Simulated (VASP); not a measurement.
# Pt (Fm-3m) in VASP: further runs

The runs below take Pt through single point, with HSE06, PBE0.

Everything below comes from runs of VASP 6.6.1. Logs are shortened: lines on timing, memory, paths and dates and some standing lists are left out, and cuts for length are marked.

### Step 1. The cell of the first run

It takes space group Fm-3m (No. 225, cubic). The conventional cell has a = 3.922 Å, b = 3.922 Å, c = 3.922 Å, α = 90.00°, β = 90.00°, γ = 90.00°. Pt (site symmetry m-3m) has 12 Pt at 2.77 Å within 3.7 Å.

### Step 2. Single point, HSE06, non-collinear spin, zero start, spin-orbit coupling

Contents of POSCAR:

```
Pt
1.0
    0.0000000000      1.9609000000      1.9609000000
    1.9609000000      0.0000000000      1.9609000000
    1.9609000000      1.9609000000      0.0000000000
Pt
1
Direct
    0.0000000000      0.0000000000      0.0000000000
```

Contents of INCAR.step1:

```
SYSTEM = Pt
PREC = Accurate ; ENCUT = 430
EDIFF = 1E-5 ; ISMEAR = -1
SIGMA = 0.05 ; LREAL = .FALSE.
LASPH = .TRUE. ; NELM = 200
ALGO = Normal ; ISIF = 2
LWAVE = .TRUE. ; LNONCOLLINEAR = .TRUE.
MAGMOM = 0 0 0 ; LORBIT = 11
LSORBIT = .TRUE. ; GGA_COMPAT = .FALSE.
LORBMOM = .TRUE. ; LMAXMIX = 4
GGA = PE ; NBANDS = 29
```

Contents of INCAR.step2:

```
SYSTEM = Pt
PREC = Accurate ; ENCUT = 430
EDIFF = 1E-6 ; ISMEAR = -1
SIGMA = 0.05 ; LREAL = .FALSE.
LASPH = .TRUE. ; NELM = 200
ALGO = Normal ; ISIF = 2
LWAVE = .FALSE. ; LCHARG = .TRUE.
LNONCOLLINEAR = .TRUE. ; MAGMOM = 0 0 0
LORBIT = 11 ; LSORBIT = .TRUE.
GGA_COMPAT = .FALSE. ; LORBMOM = .TRUE.
LMAXMIX = 4 ; GGA = PE
LHFCALC = .TRUE. ; HFSCREEN = 0.2079
PRECFOCK = Normal ; LVHAR = .TRUE.
ISTART = 1 ; NBANDS = 29
```

Contents of KPOINTS:

```
Automatic mesh
0
G
  5 5 5
  0 0 0
```

Potentials or basis: VASP PAW PBE potentials, release 64 (Pt_sv_GW).

Launch:

```bash
$ cat potpaw_PBE.64/Pt_sv_GW/POTCAR > POTCAR
$ cp INCAR.step1 INCAR
$ mpirun -np 1 vasp_ncl > vasp.out
$ cp INCAR.step2 INCAR
$ mpirun -np 1 vasp_ncl > vasp.out
```

OUTCAR:

```text
SYSTEM = Pt
   PREC = Accurate
   ENCUT = 430
   EDIFF = 1E-6
   ISMEAR = -1
   LREAL = .FALSE.
   LASPH = .TRUE.
   NELM = 200
   ISIF = 2
   LNONCOLLINEAR = .TRUE.
   LORBIT = 11
   LSORBIT = .TRUE.
   GGA = PE
   LHFCALC = .TRUE.
   HFSCREEN = 0.2079
   PRECFOCK = Normal
   ISTART = 1

 ion  position               nearest neighbor table
   1  0.000  0.000  0.000-

  LATTYP: Found a face centered cubic cell.
 ALAT       =     3.9218000000

  Lattice vectors:

 A1 = (   0.0000000000,   1.9609000000,   1.9609000000)
 A2 = (   1.9609000000,   0.0000000000,   1.9609000000)
 A3 = (   1.9609000000,   1.9609000000,   0.0000000000)

Analysis of symmetry for initial positions (statically):
=====================================================================
 Subroutine PRICEL returns:
 Original cell was already a primitive cell.

 Routine SETGRP: Setting up the symmetry group for a
 face centered cubic supercell.

 Subroutine GETGRP returns: Found 48 space group operations
 (whereof 48 operations were pure point group operations)
 out of a pool of 48 trial point group operations.

The static configuration has the point symmetry O_h .

Analysis of symmetry for dynamics (positions and initial velocities):
=====================================================================
 Subroutine PRICEL returns:
 Original cell was already a primitive cell.

 Routine SETGRP: Setting up the symmetry group for a
 face centered cubic supercell.

 Subroutine GETGRP returns: Found 48 space group operations
 (whereof 48 operations were pure point group operations)
 out of a pool of 48 trial point group operations.

The dynamic configuration has the point symmetry O_h .

Analysis of structural, dynamic, and magnetic symmetry:
=====================================================================
 Subroutine PRICEL returns:
 Original cell was already a primitive cell.

 Routine SETGRP: Setting up the symmetry group for a
 face centered cubic supercell.

 Subroutine GETGRP returns: Found 48 space group operations
 (whereof 48 operations were pure point group operations)
 out of a pool of 48 trial point group operations.

The overall configuration has the point symmetry O_h .

 Subroutine INISYM returns: Found 48 space group operations
 (whereof 48 operations are pure point group operations),
 and found     1 'primitive' translations

----------------------------------------------------------------------------------------

                                     Primitive cell

  volume of cell :      15.0798

  direct lattice vectors                    reciprocal lattice vectors
     0.000000000  1.960900000  1.960900000    -0.254984956  0.254984956  0.254984956
     1.960900000  0.000000000  1.960900000     0.254984956 -0.254984956  0.254984956
     1.960900000  1.960900000  0.000000000     0.254984956  0.254984956 -0.254984956

  length of vectors
     2.773131374  2.773131374  2.773131374     0.441646899  0.441646899  0.441646899

  position of ions in fractional coordinates (direct lattice)
     0.000000000  0.000000000  0.000000000

  ion indices of the primitive-cell ions
   primitive index   ion index
                 1           1

----------------------------------------------------------------------------------------

 KPOINTS: Automatic mesh

Automatic generation of k-mesh.
 Grid dimensions read from file:
 generate k-points for:    5    5    5

 Generating k-lattice:
[... 46 lines left out ...]
   NELM   =    200;   NELMIN=  2; NELMDL=  0     # of ELM steps
   EDIFF  = 0.1E-05   stopping-criterion for ELM
   LREAL  =      F    real-space projection
   EDIFFG = 0.1E-04   stopping-criterion for IOM
   NSW    =      0    number of steps for IOM
   IBRION =     -1    ionic relax: 0-MD 1-quasi-New 2-CG
   NFREE  =      0    steps in history (QN), initial steepest desc. (CG)
   ISIF   =      2    stress and relaxation
   ISYM   =      3    0-nonsym 1-usesym 2-fastsym
   POTIM  = 0.5000    time-step for ionic-motion
   TEBEG  =    0.0;   TEEND  =   0.0 temperature during run
   PSTRESS=    0.0 pullay stress
   NELECT =      18.0000    total number of electrons
   NUPDOWN=      -1.0000    fix difference up-down
   EMIN   =  10.00;   EMAX   =-10.00  energy-range for DOS
   EFERMI =   0.00;   METHOD = LEGACY
   ISMEAR =    -1;   SIGMA  =   0.05  broadening in eV -4-tet -1-fermi 0-gaus
   EFERMI_NEDOS =   21; number of points for ismear=-14 and -15
   IALGO  =     38    algorithm
   IMIX   =      1    mixing-type and parameters
     AMIX     =   0.40;   BMIX     =  1.00
     AMIX_MAG =   1.60;   BMIX_MAG =  1.00
  volume/ion in A,a.u.               =      15.08       101.76
  Fermi-wavevector in a.u.,A,eV,Ry     =   1.736602  3.281701 41.032252  3.015785
  Thomas-Fermi vector in A             =   2.809985
   LORBIT       =     11    0 simple, 1 ext, 2 COOP (PROOUT), +10 PAW based schemes
   GGA     = PE    functional components
   LHFCALC =     T    Hartree Fock is set to
   PRECFOCK=normal    Normal, Fast or Accurate (Low or Medium for compatibility)
   ENCUT4O =  -1.0   cutoff for four orbital integrals eV
   NKREDX  =     1    reduce k-point grid by
   NKREDY  =     1    reduce k-point grid by
   NKREDZ  =     1    reduce k-point grid by
   AEXX    =    0.2500 exact exchange contribution
   HFSCREEN=    0.2079 screening length (either q_TF or 0.3 A-1)
   HFSCREENC=   0.2079 screening length for correlation (either q_TF or 0.3 A-1)
   ENCUTFOCK=  -1.0 apply spherical cutoff to Coloumb kernel
   IVDW    =     0    specifies the selected vdW correction
   LEPSILON=     F    determine dielectric tensor
   LRPA    =     F    only Hartree local field effects (RPA)
  energy-cutoff  :      430.00
  volume of cell :       15.08
 maximum number of plane-waves:       644
  NGX = 16; NGY = 16; NGZ = 16

 number of electron      18.0000000 magnetization       0.0000030      0.0000028      0.0000059

 number of electron      18.0000000 magnetization      -0.0000068     -0.0000080     -0.0000090

 Free energy of the ion-electron system (eV)
  ---------------------------------------------------
  ext. energy  EPLUGINS =         0.00000000
  ---------------------------------------------------
  free energy    TOTEN  =        -7.55508496 eV

  energy without entropy =       -7.54958755  energy(sigma->0) =       -7.55233625

 E-fermi :  10.2905     XC(G=0): -11.4319

 val. band max:        9.9703053629   @ k =  -0.4000   0.4000   0.2000
 cond. band min:      10.3227350425   @ k =   0.4000   0.0000   0.0000
 fundamental gap:      0.3524296796
 Fermi energy:        10.2904767656

 k-point     1 :       0.0000    0.0000    0.0000
  band No.  band energies     occupation
      1     -92.5894      1.00000
      2     -92.5893      1.00000
      3     -54.8647      1.00000
      4     -54.8647      1.00000
      5     -40.8929      1.00000
      6     -40.8929      1.00000
[... 309 lines left out ...]
     28      34.5558      0.00000
     29      35.2858      0.00000

------------------------ aborting loop because EDIFF is reached ----------------------------------------

  FORCE on cell =-STRESS in cart. coord.  units (eV):
  Direction    XX          YY          ZZ          XY          YZ          ZX
  --------------------------------------------------------------------------------------
  -------------------------------------------------------------------------------------
  Total        0.6010946      0.6010946      0.6010946      0.0000000      0.0000000      0.0000000
  in kB       63.8641387     63.8641387     63.8641387      0.0000000      0.0000000      0.0000000
  external PRESSURE =      63.8641387 kB  Pullay stress =       0.0000000 kB

 VOLUME and BASIS-vectors are now :
 -----------------------------------------------------------------------------
  energy-cutoff  :      430.00
  volume of cell :       15.08
      direct lattice vectors                 reciprocal lattice vectors
     0.000000000  1.960900000  1.960900000    -0.254984956  0.254984956  0.254984956
     1.960900000  0.000000000  1.960900000     0.254984956 -0.254984956  0.254984956
     1.960900000  1.960900000  0.000000000     0.254984956  0.254984956 -0.254984956

 POSITION                                       TOTAL-FORCE (eV/Angst)
 -----------------------------------------------------------------------------------
      0.00000      0.00000      0.00000         0.000000      0.000000      0.000000
 -----------------------------------------------------------------------------------
    total drift:                               -0.000000     -0.000000     -0.000000

  FREE ENERGIE OF THE ION-ELECTRON SYSTEM (eV)
  ---------------------------------------------------
  free  energy   TOTEN  =        -7.5550849614 eV

  energy  without entropy=       -7.5495875472  energy(sigma->0) =       -7.55233625

 orbital moment (x)

 # of ion     p       d       f       tot
 ------------------------------------------------
  1        -0.000  -0.000   0.000  -0.000
 ------------------------------------------------
           -0.000  -0.000   0.000  -0.000

 orbital moment (y)

 # of ion     p       d       f       tot
 ------------------------------------------------
  1        -0.000  -0.000   0.000  -0.000
 ------------------------------------------------
           -0.000  -0.000   0.000  -0.000

 orbital moment (z)

 # of ion     p       d       f       tot
 ------------------------------------------------
  1        -0.000  -0.000   0.000  -0.000
 ------------------------------------------------
           -0.000  -0.000   0.000  -0.000

 Spin-Orbit-Coupling matrix elements

 Ion:    1  E_soc:     -4.5755022
 l=   1
     0.0000000    -0.6301992    -0.6301992
    -0.6301992     0.0000000    -0.6301992
    -0.6301992    -0.6301992     0.0000000
 l=   2
     0.0000000    -0.0177723     0.0000000    -0.0177723    -0.1146044
    -0.0177723     0.0000000    -0.0859533    -0.0177723    -0.0286511
     0.0000000    -0.0859533     0.0000000    -0.0859533     0.0000000
    -0.0177723    -0.0177723    -0.0859533     0.0000000    -0.0286511
    -0.1146044    -0.0286511     0.0000000    -0.0286511     0.0000000
 l=   3
     0.0000000    -0.0000014     0.0000000     0.0000000     0.0000000    -0.0000011    -0.0000028
    -0.0000014     0.0000000    -0.0000023     0.0000000    -0.0000023    -0.0000037    -0.0000014
     0.0000000    -0.0000023     0.0000000    -0.0000018    -0.0000012    -0.0000011     0.0000000
     0.0000000     0.0000000    -0.0000018     0.0000000    -0.0000018     0.0000000     0.0000000
     0.0000000    -0.0000023    -0.0000012    -0.0000018     0.0000000    -0.0000011     0.0000000
    -0.0000011    -0.0000037    -0.0000011     0.0000000    -0.0000011     0.0000000    -0.0000011
    -0.0000028    -0.0000014     0.0000000     0.0000000     0.0000000    -0.0000011     0.0000000

 total charge

# of ion       s       p       d       f       tot
--------------------------------------------------
    1        4.465   6.099   7.622   0.022  18.207

 magnetization (x)

# of ion       s       p       d       f       tot
--------------------------------------------------
    1        0.000   0.000   0.000   0.000   0.000

 magnetization (y)

# of ion       s       p       d       f       tot
--------------------------------------------------
    1        0.000   0.000  -0.000   0.000  -0.000

 magnetization (z)

# of ion       s       p       d       f       tot
--------------------------------------------------
    1       -0.000   0.000   0.000   0.000   0.000
```

Wall time 15 min (1 thread of AMD EPYC 9R45 (Zen 5), shared host); peak memory 0.24 GiB.

Results:

```
Free energy : -7.5551 eV
Pressure    : 6.4 GPa
Net moment  : 0.00 μB per cell
```

Moments on the atoms (μB; x, y, z):
```
Pt  0.00 0.00 0.00
```

Caveat: the k points lie up to 0.55 Å⁻¹ apart; the PAW data sets were made with another functional, which shifts forces and pressure a little.

### Step 3. Single point, PBE0

POSCAR is that of step 2.

Contents of INCAR.step1:

```
ALGO = All
EDIFF = 1E-5
ENCUT = 450
GGA = PE
GGA_COMPAT = F
ISEARCH = 1
ISIF = 2
ISMEAR = -1
KPAR = 4
LASPH = T
LCHARG = F
LREAL = F
LWAVE = T
NBANDS = 11
NELM = 300
PREC = Accurate
SIGMA = 0.05
```

Contents of INCAR.step2:

```
AEXX = 0.25
ALGO = All
EDIFF = 1E-6
ENCUT = 450
GGA = PE
GGA_COMPAT = F
ISEARCH = 1
ISIF = 2
ISMEAR = -1
ISTART = 1
KPAR = 4
LASPH = T
LCHARG = F
LHFCALC = T
LREAL = F
LWAVE = F
NBANDS = 11
NELM = 300
PREC = Accurate
PRECFOCK = Normal
SIGMA = 0.05
```

Contents of KPOINTS:

```
k-points
0
Gamma
  6 6 6
```

Potentials or basis: VASP PAW PBE potentials, release 64 (Pt).

Launch:

```bash
$ cat potpaw_PBE.64/Pt/POTCAR > POTCAR
$ cp INCAR.step1 INCAR
$ mpirun -np 4 vasp_std > vasp.out
$ cp INCAR.step2 INCAR
$ mpirun -np 4 vasp_std > vasp.out
```

Wall time 6.5 min (4 MPI ranks of Intel Xeon Platinum 8259CL at 2.50GHz (Skylake/Cascade Lake), shared host); peak memory 0.13 GiB.

It converged, with:

```yaml
Free_energy: -7.5676 eV
Pressure: -2.1 GPa
Band_gap_on_the_k_mesh: zero (bands 5 and 6 overlap by 3.71 eV)
```

Levels at points of the mesh, in eV from the Fermi level:
```
           k point  band 1  band 2  band 3  band 4  band 5  band 6  band 7  band 8  band 9  band 10
(0.00, 0.00, 0.00)  -11.32   -4.73   -4.73   -4.73   -2.59   -2.59   16.52   21.71   21.71    21.71
(0.50, 0.00, 0.00)   -8.42   -4.89   -4.89   -0.51   -0.03   -0.02    7.52   16.04   21.16    21.16
(0.50, 0.50, 0.00)   -8.33   -7.78   -0.65    1.06    1.06    2.68   10.80   13.18   13.18    22.27
```

Caveat: the k points lie up to 0.46 Å⁻¹ apart, too coarse for converged energies and pressures of a metal; the PAW data sets were made with another functional, which shifts forces and pressure a little; spin-orbit coupling is left out, which moves the levels of the heavy elements.

### Step 4. Single point, PBE0

This run uses another cell than the first one, of 14.78 Å³/atom.

Contents of POSCAR:

```
Pt
1.0
    0.0000000000      1.9477392008      1.9477392008
    1.9477392008      0.0000000000      1.9477392008
    1.9477392008      1.9477392008      0.0000000000
Pt
1
Direct
    0.0000000000      0.0000000000      0.0000000000
```

Contents of INCAR.step1:

```
ALGO     = Normal         # electronic algorithm
EDIFF    = 1E-5           # SCF threshold, eV
ENCUT    = 430            # plane-wave cutoff, eV
GGA      = PE             # functional
GGA_COMPAT= False        
ISIF     = 2              # what is computed and relaxed
ISMEAR   = -1             # smearing method
LASPH    = True           # aspherical terms in the spheres
LCHARG   = False          # write CHGCAR
LREAL    = False          # projectors in reciprocal space
LWAVE    = True           # write WAVECAR
NBANDS   = 15             # bands
NELM     = 120            # most SCF steps
PREC     = Accurate       # precision mode
SIGMA    = 0.05           # smearing width, eV
```

Contents of INCAR.step2:

```
AEXX     = 0.25           # exact-exchange fraction
ALGO     = Normal         # electronic algorithm
EDIFF    = 1E-6           # SCF threshold, eV
ENCUT    = 430            # plane-wave cutoff, eV
GGA      = PE             # functional
GGA_COMPAT= False        
ISIF     = 2              # what is computed and relaxed
ISMEAR   = -1             # smearing method
ISTART   = 1            
LASPH    = True           # aspherical terms in the spheres
LCHARG   = False          # write CHGCAR
LHFCALC  = True           # exact exchange
LREAL    = False          # projectors in reciprocal space
LWAVE    = False          # write WAVECAR
NBANDS   = 15             # bands
NELM     = 120            # most SCF steps
PREC     = Accurate       # precision mode
PRECFOCK = Normal       
SIGMA    = 0.05           # smearing width, eV
```

Contents of KPOINTS:

```
k-points
0
Gamma
  8 8 8
```

Potentials or basis: VASP PAW PBE potentials, release 64 (Pt_sv_GW).

Launch:

```bash
$ cat potpaw_PBE.64/Pt_sv_GW/POTCAR > POTCAR
$ cp INCAR.step1 INCAR
$ mpirun -np 1 vasp_std > vasp.out
$ cp INCAR.step2 INCAR
$ mpirun -np 1 vasp_std > vasp.out
```

Run time: 42 min. Hardware: 1 thread of Intel Xeon Platinum 8375C at 2.90GHz (Ice Lake), shared host; peak memory 0.14 GiB.

The run converged. Its results:

- Free energy: -5.4118 eV
- Pressure: 3.8 GPa
- Band gap on the k mesh: zero (bands 9 and 10 overlap by 3.80 eV)

Levels at points of the mesh, in eV from the Fermi level:
```
           k point  band 6  band 7  band 8  band 9  band 10  band 11  band 12  band 13
(0.00, 0.00, 0.00)   -4.73   -4.73   -4.73   -2.50    -2.50    16.40    21.71    21.71
(0.50, 0.00, 0.00)   -4.90   -4.90   -0.39    0.43     0.43     7.85    15.96    21.29
(0.50, 0.50, 0.00)   -7.90   -0.54    1.16    1.16     2.71    11.19    13.35    13.35
```

Caveat: the cell stands under pressure; the PAW data sets were made with another functional, which shifts forces and pressure a little; spin-orbit coupling is left out, which moves the levels of the heavy elements.

### Step 5. Overview

```csv
level,potentials or basis,spin,cell,k mesh,cutoff (eV),screening parameter,second try,gap on the mesh (eV),pressure (GPa)
HSE06,"VASP PAW PBE potentials, release 64 (Pt_sv_GW)","non-collinear, zero start, SOC","a = 2.773 Å, angles 60.0°, 1 atom",5 × 5 × 5,430,0.2079 1/Å,-,-,6.4
PBE0,"VASP PAW PBE potentials, release 64 (Pt)",off,"a = 2.773 Å, angles 60.0°, 1 atom",6 × 6 × 6,450,-,not_converged,none,-2.1
PBE0,"VASP PAW PBE potentials, release 64 (Pt_sv_GW)",off,"a = 2.755 Å, angles 60.0°, 1 atom",8 × 8 × 8,430,-,-,none,3.8
```

Alike in all rows: task single point; smearing fermi-dirac 0.05 eV.

Caveats: some runs use coarse meshes; the PAW data sets were made with another functional, which shifts forces and pressure a little; spin-orbit coupling is left out, which moves the levels of the heavy elements (at least some runs); the cell stands under pressure (at least some runs).

Total energies depend on the potentials used, so only differences within one code and one set of settings carry meaning.

The gap in the log of VASP goes by the Fermi energy; the results here count the filled bands.